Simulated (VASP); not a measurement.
# BaO (Fm-3m) in VASP: further runs

Runs on BaO. Level: PBE+D3(BJ). Tasks: single point.

Program: VASP 6.6.1. These are calculated values, not measurements. Logs are shortened: lines on timing, memory, paths and dates and some standing lists are left out, and cuts for length are marked.

**1. The cell of the first run**

Symmetry: Fm-3m, No. 225, cubic system. Conventional cell: a = 5.529 Å, b = 5.529 Å, c = 5.529 Å, α = 90.00°, β = 90.00°, γ = 90.00°. Within 3.6 Å of Ba (site symmetry m-3m) lie 6 O at 2.76 Å. Within 3.6 Å of O (site symmetry m-3m) lie 6 Ba at 2.76 Å.

**2. Single point, PBE+D3(BJ)**

File INCAR:

```
PREC = Accurate ; ENCUT = 1340
EDIFF = 1E-6 ; ISMEAR = 0
SIGMA = 0.02 ; LREAL = F
LASPH = T ; NELM = 120
ALGO = Normal ; ISIF = 2
LWAVE = F ; LCHARG = F
GGA = PE ; IVDW = 12
NBANDS = 15 ; GGA_COMPAT = F
```

File KPOINTS:

```
Automatic mesh
0
Gamma
  8 8 8
```

File POSCAR:

```
BaO
1.0
    0.0000000000      2.7644660909      2.7644660909
    2.7644660909      0.0000000000      2.7644660909
    2.7644660909      2.7644660909      0.0000000000
Ba O
1 1
Direct
    0.0000000000      0.0000000000      0.0000000000
    0.5000000000      0.5000000000      0.5000000000
```

Potentials or basis: VASP PAW PBE potentials, release 64 (Ba_sv, O_h).

Launch:

```console
$ cat potpaw_PBE.64/Ba_sv/POTCAR potpaw_PBE.64/O_h/POTCAR > POTCAR
$ mpirun -np 1 vasp_std > vasp.out
```

OUTCAR:

```text
PREC = Accurate
   ENCUT = 1340
   EDIFF = 1E-6
   ISMEAR = 0
   LREAL = F
   LASPH = T
   NELM = 120
   ISIF = 2
   GGA = PE
   IVDW = 12
 IVDW          = 12

 ion  position               nearest neighbor table
   1  0.000  0.000  0.000-   2 2.76   2 2.76   2 2.76   2 2.76   2 2.76   2 2.76
   2  0.500  0.500  0.500-   1 2.76   1 2.76   1 2.76   1 2.76   1 2.76   1 2.76

  LATTYP: Found a face centered cubic cell.
 ALAT       =     5.5289321818

  Lattice vectors:

 A1 = (   0.0000000000,   2.7644660909,   2.7644660909)
 A2 = (   2.7644660909,   0.0000000000,   2.7644660909)
 A3 = (   2.7644660909,   2.7644660909,   0.0000000000)

Analysis of symmetry for initial positions (statically):
=====================================================================
 Subroutine PRICEL returns:
 Original cell was already a primitive cell.

 Routine SETGRP: Setting up the symmetry group for a
 face centered cubic supercell.

 Subroutine GETGRP returns: Found 48 space group operations
 (whereof 48 operations were pure point group operations)
 out of a pool of 48 trial point group operations.

The static configuration has the point symmetry O_h .

Analysis of symmetry for dynamics (positions and initial velocities):
=====================================================================
 Subroutine PRICEL returns:
 Original cell was already a primitive cell.

 Routine SETGRP: Setting up the symmetry group for a
 face centered cubic supercell.

 Subroutine GETGRP returns: Found 48 space group operations
 (whereof 48 operations were pure point group operations)
 out of a pool of 48 trial point group operations.

The dynamic configuration has the point symmetry O_h .

 Subroutine INISYM returns: Found 48 space group operations
 (whereof 48 operations are pure point group operations),
 and found     1 'primitive' translations

----------------------------------------------------------------------------------------

                                     Primitive cell

  volume of cell :      42.2536

  direct lattice vectors                    reciprocal lattice vectors
     0.000000000  2.764466091  2.764466091    -0.180866751  0.180866751  0.180866751
     2.764466091  0.000000000  2.764466091     0.180866751 -0.180866751  0.180866751
     2.764466091  2.764466091  0.000000000     0.180866751  0.180866751 -0.180866751

  length of vectors
     3.909545438  3.909545438  3.909545438     0.313270402  0.313270402  0.313270402

  position of ions in fractional coordinates (direct lattice)
     0.000000000  0.000000000  0.000000000
     0.500000000  0.500000000  0.500000000

  ion indices of the primitive-cell ions
   primitive index   ion index
                 1           1
                 2           2

----------------------------------------------------------------------------------------

 KPOINTS: Automatic mesh

Automatic generation of k-mesh.
 Grid dimensions read from file:
 generate k-points for:    8    8    8

 Generating k-lattice:

  Cartesian coordinates                     Fractional coordinates (reciprocal lattice)
    -0.022608344  0.022608344  0.022608344     0.125000000  0.000000000  0.000000000
     0.022608344 -0.022608344  0.022608344     0.000000000  0.125000000  0.000000000
     0.022608344  0.022608344 -0.022608344     0.000000000  0.000000000  0.125000000

  Length of vectors
     0.039158800  0.039158800  0.039158800

  Shift w.r.t. Gamma in fractional coordinates (k-lattice)
     0.000000000  0.000000000  0.000000000

 Subroutine IBZKPT returns following result:
 ===========================================

 Found     29 irreducible k-points:

 Following reciprocal coordinates:
            Coordinates               Weight
  0.000000  0.000000  0.000000      1.000000
  0.125000  0.000000  0.000000      8.000000
  0.250000  0.000000  0.000000      8.000000
  0.375000  0.000000  0.000000      8.000000
  0.500000  0.000000  0.000000      4.000000
  0.125000  0.125000  0.000000      6.000000
[... 16 lines left out ...]
  0.500000  0.250000  0.125000     48.000000
 -0.375000  0.250000  0.125000     24.000000
 [... further k-points ...]
   k-points           NKPTS =     29   k-points in BZ     NKDIM =     29   number of bands    NBANDS=     15
   number of dos      NEDOS =    301   number of ions     NIONS =      2
   total plane-waves  NPLWV = 110592
   dimension x,y,z NGX =    48 NGY =   48 NGZ =   48
   dimension x,y,z NGXF=    96 NGYF=   96 NGZF=   96
   ions per type =               1   1
   NGX,Y,Z   is equivalent  to a cutoff of  20.41, 20.41, 20.41 a.u.
   NGXF,Y,Z  is equivalent  to a cutoff of  40.82, 40.82, 40.82 a.u.
 SYSTEM =  unknown system
   PREC   = accura    normal or accurate (medium, high low for compatibility)
   ISTART =      0    job   : 0-new  1-cont  2-samecut
   ICHARG =      2    charge: 1-file 2-atom 10-const
   ISPIN  =      1    spin polarized calculation?
   LNONCOLLINEAR =      F non collinear calculations
   LSORBIT =      F    spin-orbit coupling
   LASPH  =      T    aspherical Exc in radial PAW
   ENCUT  = 1340.0 eV  98.49 Ry    9.92 a.u.  11.67 11.67 11.67*2*pi/ulx,y,z
   NELM   =    120;   NELMIN=  2; NELMDL= -5     # of ELM steps
   EDIFF  = 0.1E-05   stopping-criterion for ELM
   LREAL  =      F    real-space projection
   EDIFFG = 0.1E-04   stopping-criterion for IOM
   NSW    =      0    number of steps for IOM
   IBRION =     -1    ionic relax: 0-MD 1-quasi-New 2-CG
   NFREE  =      0    steps in history (QN), initial steepest desc. (CG)
   ISIF   =      2    stress and relaxation
   ISYM   =      2    0-nonsym 1-usesym 2-fastsym
   POTIM  = 0.5000    time-step for ionic-motion
   TEBEG  =    0.0;   TEEND  =   0.0 temperature during run
   PSTRESS=    0.0 pullay stress
   NELECT =      16.0000    total number of electrons
   NUPDOWN=      -1.0000    fix difference up-down
   EMIN   =  10.00;   EMAX   =-10.00  energy-range for DOS
   EFERMI =   0.00;   METHOD = LEGACY
   ISMEAR =     0;   SIGMA  =   0.02  broadening in eV -4-tet -1-fermi 0-gaus
   EFERMI_NEDOS =   21; number of points for ismear=-14 and -15
   IALGO  =     38    algorithm
   IMIX   =      4    mixing-type and parameters
     AMIX     =   0.40;   BMIX     =  1.00
     AMIX_MAG =   1.60;   BMIX_MAG =  1.00
  volume/ion in A,a.u.               =      21.13       142.57
  Fermi-wavevector in a.u.,A,eV,Ry     =   1.184387  2.238167 19.085873  1.402772
  Thomas-Fermi vector in A             =   2.320602
   LORBIT       =      0    0 simple, 1 ext, 2 COOP (PROOUT), +10 PAW based schemes
   GGA     = PE    functional components
   LHFCALC =     F    Hartree Fock is set to
   AEXX    =    0.0000 exact exchange contribution
   IVDW    =    12    specifies the selected vdW correction
   LEPSILON=     F    determine dielectric tensor
   LRPA    =     F    only Hartree local field effects (RPA)
 non-spin polarized calculation
 Gauss-broadening in eV      SIGMA  =   0.02
  energy-cutoff  :     1340.00
  volume of cell :       42.25
 maximum number of plane-waves:      4737
   NGX = 23   NGY = 23   NGZ = 23

 number of electron      15.9999999 magnetization

 Free energy of the ion-electron system (eV)
  ---------------------------------------------------
  ext. energy  EPLUGINS =         0.00000000
  ---------------------------------------------------
  free energy    TOTEN  =       -11.79526137 eV

  energy without entropy =      -11.79526137  energy(sigma->0) =      -11.79526137

 E-fermi :   2.2799     XC(G=0):  -9.6463

 val. band max:        2.0971269493   @ k =   0.5000   0.5000   0.0000
 cond. band min:       4.0545825998   @ k =   0.5000   0.5000   0.0000
 fundamental gap:      1.9574556505
 Fermi energy:         2.2798943412

 k-point     1 :       0.0000    0.0000    0.0000
  band No.  band energies     occupation
      1     -23.8151      2.00000
      2     -12.9345      2.00000
      3      -8.3188      2.00000
      4      -8.3188      2.00000
      5      -8.3188      2.00000
      6       1.7403      2.00000
      7       1.7403      2.00000
      8       1.7403      2.00000
      9       5.6694      0.00000
     10       6.7768      0.00000
     11       6.7768      0.00000
     12       6.7768      0.00000
     13       9.0566      0.00000
     14       9.0566      0.00000
     15      12.0764      0.00000

 k-point     2 :       0.1250    0.0000    0.0000
  band No.  band energies     occupation
      1     -23.7782      2.00000
      2     -13.0427      2.00000
      3      -8.3551      2.00000
      4      -8.3373      2.00000
      5      -8.3373      2.00000
      6       1.4038      2.00000
      7       1.5382      2.00000
      8       1.5382      2.00000
      9       6.3010      0.00000
     10       6.6671      0.00000
     11       7.0681      0.00000
     12       7.0681      0.00000
     13       9.4586      0.00000
     14       9.4586      0.00000
     15      13.0364      0.00000

 k-point     3 :       0.2500    0.0000    0.0000
  band No.  band energies     occupation
      1     -23.6868      2.00000
      2     -13.3043      2.00000
      3      -8.4363      2.00000
      4      -8.3808      2.00000
      5      -8.3808      2.00000
      6       0.7739      2.00000
      7       1.1078      2.00000
      8       1.1078      2.00000
      9       6.5592      0.00000
     10       7.8560      0.00000
     11       7.8560      0.00000
     12       7.9111      0.00000
     13      10.4551      0.00000
     14      10.4551      0.00000
     15      15.1108      0.00000
[... 343 lines left out ...]
 k-point    23 :       0.5000    0.2500    0.1250
  band No.  band energies     occupation
      1     -23.5461      2.00000
      2     -13.4586      2.00000
      3      -8.9322      2.00000
      4      -8.7991      2.00000
      5      -8.4389      2.00000
      6       0.6442      2.00000
      7       0.8988      2.00000
      8       1.5303      2.00000
      9       6.2267      0.00000
     10       8.1010      0.00000
     11       9.4799      0.00000
     12       9.6188      0.00000
     13      11.6359      0.00000
     14      13.1054      0.00000
     15      14.9322      0.00000

 k-point    24 :      -0.3750    0.2500    0.1250
  band No.  band energies     occupation
      1     -23.5145      2.00000
      2     -13.5077      2.00000
      3      -8.9505      2.00000
      4      -8.9501      2.00000
      5      -8.4300      2.00000
      6       0.5398      2.00000
      7       1.1548      2.00000
      8       1.2193      2.00000
      9       6.9504      0.00000
     10       7.5600      0.00000
     11       9.9734      0.00000
     12       9.9752      0.00000
     13      12.1983      0.00000
     14      13.9007      0.00000
     15      14.2773      0.00000

 [... further k-points ...]

------------------------ aborting loop because EDIFF is reached ----------------------------------------

 Edisp (eV)   -0.45585

 E8    (eV) :    -0.2357

  FORCE on cell =-STRESS in cart. coord.  units (eV):
  Direction    XX          YY          ZZ          XY          YZ          ZX
  --------------------------------------------------------------------------------------
  -------------------------------------------------------------------------------------
  Total       0.43404     0.43404     0.43404    -0.00000     0.00000     0.00000
  in kB      16.45788    16.45788    16.45788    -0.00000     0.00000     0.00000
  external pressure =       16.46 kB  Pullay stress =        0.00 kB

 VOLUME and BASIS-vectors are now :
 -----------------------------------------------------------------------------
  energy-cutoff  :     1340.00
  volume of cell :       42.25
      direct lattice vectors                 reciprocal lattice vectors
     0.000000000  2.764466091  2.764466091    -0.180866751  0.180866751  0.180866751
     2.764466091  0.000000000  2.764466091     0.180866751 -0.180866751  0.180866751
     2.764466091  2.764466091  0.000000000     0.180866751  0.180866751 -0.180866751

 POSITION                                       TOTAL-FORCE (eV/Angst)
 -----------------------------------------------------------------------------------
      0.00000      0.00000      0.00000         0.000000      0.000000      0.000000
      2.76447      2.76447      2.76447        -0.000000     -0.000000     -0.000000
 -----------------------------------------------------------------------------------
    total drift:                               -0.000000     -0.000000     -0.000000

  FREE ENERGIE OF THE ION-ELECTRON SYSTEM (eV)
  ---------------------------------------------------
  free  energy   TOTEN  =       -12.2511157209 eV

  energy  without entropy=      -12.2511157209  energy(sigma->0) =      -12.25111572
```

Wall time 70 s (1 thread of AMD EPYC 7R13 (Zen 3), shared host); peak memory 0.33 GiB.

What came out:

- Free energy: -12.2511 eV
- Pressure: 1.6 GPa
- Band gap on the k mesh: 1.96 eV
- Dispersion energy per atom: -0.228 eV

Levels at points of the mesh, in eV from the valence-band top:
```tsv
k point	band 6	band 7	band 8	band 9	band 10	band 11
(0.00, 0.00, 0.00)	-0.36	-0.36	-0.36	3.57	4.68	4.68
(0.50, 0.00, 0.00)	-2.02	-1.50	-1.50	4.93	7.17	7.17
(0.50, 0.50, 0.00)	-0.17	-0.17	0.00	1.96	5.99	8.91
```

Caveat: spin-orbit coupling is left out, which moves the levels of the heavy elements. A k mesh can miss the band edges.

(Continued in part 2 of 2.)
